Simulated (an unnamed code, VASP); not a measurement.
**La2O3 in VASP and in the unnamed code**

```
CELL_PARAMETERS angstrom
3.93078 0.00000 0.00000
-1.96539 3.40415 0.00000
0.00000 0.00000 6.11195
ATOMIC_POSITIONS crystal
La 0.66667 0.33333 0.75376
La 0.33333 0.66667 0.24624
O 0.66667 0.33333 0.35411
O 0.33333 0.66667 0.64589
O 0.00000 0.00000 0.00000
```

Alike in both runs: task relaxation of cell and atoms; functional PBE; dispersion D4; k mesh 6 × 6 × 4; no spin polarisation.

```csv
,VASP,unnamed code
version,VASP 6.6.1,unnamed code
potentials or method,"VASP PAW PBE potentials, release 64 (La, O), cutoff 600 eV","plane waves, PAW"
occupations,"gaussian, width 0.01 eV",fixed
valence electrons in the cell,40,40
```

The unnamed code gave:

```
relaxed volume (Å³/atom)                                                      : 16.24
relaxed length of the cell vector where the two differ most in proportion (Å) : 3.920
```

Problem. Which values does VASP return?

Solution. Relaxed volume (Å³/atom): 16.19; relaxed length of the cell vector where the two differ most in proportion (Å): 3.916.

Spin-orbit coupling is off throughout.
